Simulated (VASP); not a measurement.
A run of VASP 6.6.1 is set up as follows.

Contents of POSCAR:

```
B13N12
1.0
    0.0000000000      3.6057950000      3.6057950000
    3.6057950000      0.0000000000      3.6057950000
    5.4086930000      5.4086930000      0.0000000000
B N
13 12
Direct
    0.9864810000      0.0026780000      0.0079430000
    0.9664510000      0.9731060000      0.6940780000
    0.5059920000      0.5012700000      0.3313790000
    0.9882520000      0.9998530000      0.3363970000
    0.4911260000      0.5008540000      0.0075060000
    0.5026660000      0.4986680000      0.6699550000
    0.9909440000      0.4954700000      0.0087790000
    0.5077500000      0.9966660000      0.3304230000
    0.9714450000      0.5202390000      0.6914180000
    0.4895700000      0.9980630000      0.0085780000
    0.9722740000      0.5228520000      0.3168010000
    0.5039420000      0.9953280000      0.6725270000
    0.0922530000      0.3022930000      0.5373530000
    0.1187890000      0.1240270000      0.0899710000
    0.1304360000      0.1280420000      0.7512230000
    0.6182990000      0.6312150000      0.4178280000
    0.1326810000      0.1233990000      0.4172370000
    0.6203220000      0.6267240000      0.0876780000
    0.6165070000      0.6319700000      0.7582530000
    0.1177550000      0.6310650000      0.0830030000
    0.6257170000      0.1239650000      0.4212600000
    0.1244380000      0.6229310000      0.7587110000
    0.6203470000      0.1301510000      0.0853830000
    0.1311450000      0.6240780000      0.4196670000
    0.6149510000      0.1252120000      0.7587250000
```

Contents of INCAR.step1:

```
SYSTEM = B13N12
ALGO = Normal
EDIFF = 1E-5
ENCUT = 580
GGA = PE
GGA_COMPAT = .False.
ISMEAR = -1
ISPIN = 2
ISYM = 0
LASPH = .True.
LCHARG = .False.
LREAL = .False.
LWAVE = .True.
MAGMOM = 0 0.1 0 0 0 0.1 0 0 0.1 0 0.1 0 0.1 0 0.1 0 0.1 0 0.1 0 0 0 0 0.1 0.1
NBANDS = 72
NELECT = 97.0
NELM = 200
PREC = Accurate
SIGMA = 0.05
```

The input INCAR.step2:

```
SYSTEM = B13N12
ALGO = Normal
EDIFF = 1E-6
ENCUT = 580
GGA_COMPAT = .False.
ISIF = 2
ISMEAR = -1
ISPIN = 2
ISTART = 1
ISYM = 0
LASPH = .True.
LCHARG = .False.
LMIXTAU = .True.
LORBIT = 11
LREAL = .False.
LWAVE = .False.
MAGMOM = 0 0.1 0 0 0 0.1 0 0 0.1 0 0.1 0 0.1 0 0.1 0 0.1 0 0.1 0 0 0 0 0.1 0.1
METAGGA = R2SCAN
NBANDS = 72
NELECT = 97.0
NELM = 200
PREC = Accurate
SIGMA = 0.05
```

Contents of KPOINTS:

```
Automatic mesh
0
Gamma
  1 1 1
  0.25 0.25 0.25
```

Potentials or basis: VASP PAW PBE potentials, release 64 (B, N).

Launch:

```sh
$ cat potpaw_PBE.64/B/POTCAR potpaw_PBE.64/N/POTCAR > POTCAR
$ cp INCAR.step1 INCAR
$ mpirun -np 1 vasp_std > vasp.out
$ cp INCAR.step2 INCAR
$ mpirun -np 1 vasp_std > vasp.out
```

Predict the net moment.

1.00 μB per cell.

Predict the largest force.

0.290 eV/Å.

Forces on the atoms (eV/Å):
```
B    0.058  0.029 -0.031
B    0.011  0.036  0.021
B    0.038 -0.030  0.077
B    0.023 -0.087  0.008
B    0.009  0.007  0.004
B    0.043 -0.036 -0.022
B   -0.004  0.015  0.016
B   -0.001 -0.065 -0.039
B   -0.045  0.037 -0.064
B    0.025 -0.011 -0.004
B   -0.006 -0.002 -0.015
B    0.070 -0.004 -0.047
B    0.196 -0.156 -0.147
N    0.012  0.015 -0.028
N   -0.121  0.013  0.076
N   -0.088  0.014  0.063
N   -0.024  0.072  0.059
N    0.002  0.032 -0.028
N   -0.029  0.020  0.047
N    0.115  0.062 -0.091
N   -0.087  0.073  0.085
N    0.055 -0.221 -0.062
N   -0.019  0.061 -0.005
N   -0.127  0.069  0.100
N   -0.105  0.055  0.025
```

Caveat: the k points lie up to 1.51 Å⁻¹ apart, too coarse for converged energies, forces and pressures; the cell carries a net charge on a neutralising background, which shifts energy and pressure; the PAW data sets were made with another functional, which shifts forces and pressure a little.

Timing: the r2SCAN single point behind this (25 atoms in its input) took 3.2 min (wall time) on one MPI rank of Intel Xeon (Emerald Rapids). The host was shared with other jobs, which can slow a run.
